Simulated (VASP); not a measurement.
Runs of VASP 6.6.1 on SiF. The structure is that of space group R-3m (No. 166), or close to it. The cells are those of the table. 

```csv
level,cell,k mesh,cutoff (eV),smearing,grid for exact exchange (PRECFOCK),share of exact exchange,screening parameter,gap on the mesh (eV),pressure (GPa)
HSE06,"a = 4.160 Å, angles 36.9°, 2 atoms",6 × 6 × 6,520,fermi-dirac 0.05 eV,Normal,0.25,0.2079 1/Å,none,-0.2
PBEsol-based screened hybrid with 25 % exact exchange,"a = 4.124 Å, angles 36.9°, 2 atoms",6 × 6 × 6,520,fermi-dirac 0.05 eV,Normal,0.25,0.207 1/Å,none,(a)
PBE0,"a = 4.194 Å, angles 37.2°, 2 atoms",6 × 6 × 6,520,fermi-dirac 0.05 eV,Normal,0.25,-,none,-3.3
PBE,"a = 4.194 Å, angles 37.2°, 2 atoms",7 × 7 × 7,600,fermi-dirac 0.03 eV,-,-,-,none,-0.5
PBEsol-based global hybrid with 25 % exact exchange,"a = 4.121 Å, angles 36.9°, 2 atoms",6 × 6 × 6,520,fermi-dirac 0.05 eV,Normal,0.25,-,none,-0.2
```

Alike in all rows: task single point; potentials or basis VASP PAW PBE potentials, release 64 (Si, F); no spin polarisation.

Problem. Estimate the missing entries.

Solution. (a) -0.1.

Caveats: all runs use coarse meshes; an odd number of electrons without spin polarisation forces a metal; a magnetic or distorted state may lie lower; the PAW data sets were made with another functional, which shifts forces and pressure a little (at least some runs).

A gap of «none» marks levels without a gap at the run's occupations.

Cost: 3 of the runs behind this (VASP; inputs of 2 atoms) took 20 s to 47 min of wall time each, on one MPI rank of Intel Xeon (Emerald Rapids) or Intel Xeon Platinum 8375C (Ice Lake). For example: PBE single point, 20 s; PBE0 single point, 39 min. Launch command: `mpirun -np 1 vasp_std > vasp.out`. This isn't a like-for-like benchmark. The hosts were shared, so the times are rough.
